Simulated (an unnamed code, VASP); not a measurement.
## Zr in VASP and in the unnamed code

Contents of INCAR:

```
SYSTEM = Zr
PREC = Accurate
ENCUT = 520
EDIFF = 1E-6
ISMEAR = 0
SIGMA = 0.15
LREAL = .False.
LASPH = .True.
NELM = 80
ALGO = Normal
ISIF = 2
LWAVE = .False.
LCHARG = .True.
GGA = PS
LELF = .True.
LVHAR = .True.
NBANDS = 12
```

File KPOINTS:

```
Automatic mesh
0
Gamma
  18 18 18
  0 0 0
```

POSCAR

```
Zr
1.0
    0.0000000000      2.1648000000      2.2550000000
    2.1648000000      0.0000000000      2.2550000000
    2.1648000000      2.1648000000      0.0000000000
Zr
1
Direct
    0.0000000000      0.0000000000      0.0000000000
```

Input for the unnamed code:

```yaml
crystal:
  lattice:
    - [0.0, 2.1648, 2.255]
    - [2.1648, 0.0, 2.255]
    - [2.1648, 2.1648, 0.0]
  atoms:
    - { symbol: Zr, position: [0.0, 0.0, 0.0] }
basis:
  ecutwfc: 420
kpoints:
  mp_grid: { grid: [18, 18, 18] }
hamiltonian:
  xc: pbesol
scf:
  occupations: { method: gaussian, width: 0.15 }
output:
  forces: true
  stress: true
  eigenvalues: true
```

Change from the starting cell: strain -0.040 along x and y, +0.000 along z, atoms carried along.

Alike in both runs: task single point; functional PBEsol; k mesh 18 × 18 × 18; occupations gaussian, width 0.15 eV; no spin polarisation.

|  | VASP | unnamed code |
| --- | --- | --- |
| version | VASP 6.6.1 | unnamed code |
| potentials or method | VASP PAW PBE potentials, release 64 (Zr_sv) | scalar-relativistic, plane waves, PAW |
| plane-wave cutoff (eV) | 520 | 420 |
| valence electrons in the cell | 12 | 12 |

|  | VASP | unnamed code | unnamed code less VASP |
| --- | --- | --- | --- |
| gap on the k mesh at the Fermi level (eV) | none | none | - |
| pressure (GPa) | 5.4 | 5.3 | -0.08 |
| traceless stress, the component that is largest in VASP (GPa) | -0.85 | -0.85 | +0.007 |

VASP's potentials were made for PBE, not for PBEsol. A gap of «none» marks a metal or a gap that the smearing closes.
